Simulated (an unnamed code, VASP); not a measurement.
## One calculation of C, two programs

```
CELL_PARAMETERS angstrom
2.51863 0.00000 0.00000
-1.25931 2.18120 0.00000
0.00000 0.00000 8.02287
ATOMIC_POSITIONS crystal
C 0.00000 0.00000 0.09294
C 0.00000 0.00000 0.59294
C 0.00000 0.00000 0.40706
C 0.00000 0.00000 0.90706
C 0.33333 0.66667 0.15554
C 0.66667 0.33333 0.65554
C 0.33333 0.66667 0.34446
C 0.66667 0.33333 0.84446
```

Change from the starting cell: mode 21 frozen in at +0.000 Å, strain +e along z and -e/2 along x and y -0.0233.

Alike in both runs: task single point; functional LDA; k mesh 12 × 12 × 4; occupations gaussian, width 0.05 eV; no spin polarisation.

```csv
,VASP,unnamed code
version,VASP 6.6.1,unnamed code
potentials or method,"VASP PAW LDA potentials, release 64 (C_h)","scalar-relativistic, plane waves, PAW"
plane-wave cutoff (eV),1300,520
valence electrons in the cell,32,32
```

|  | VASP | unnamed code | unnamed code less VASP |
| --- | --- | --- | --- |
| gap on the k mesh at the Fermi level (eV) | 4.13 | 4.14 | +0.012 |
| least direct gap on the mesh (eV) | 4.90 | 4.91 | +0.001 |
| pressure (GPa) | 2.1 | 1.1 | -1.02 |
| traceless stress, the component that is largest in VASP (GPa) | 30.94 | 30.85 | -0.085 |
| rms of the force components (eV/Å) | 0.115 | 0.112 | -0.0026 |

The unnamed code warns that its potentials were made for another functional, while VASP's fit it. LDA's correlation is that of Perdew and Zunger in VASP and of Perdew and Wang (1992) in the unnamed code. Atom by atom the forces differ by 0.003 eV/Å (rms over components).

Time and hardware:

- unnamed code: 4.5 s of wall time on 2 threads of an Arm Neoverse N1, started by `dft run input.yaml --threads 2 --pin off --max-ram 4096MiB --backend cpu --events-out ev --progress --plain --runs-dir out`.

Each time is that of a single run on a shared host, so it is rough. A time includes anything else that the run computed. The unnamed code was a development build.
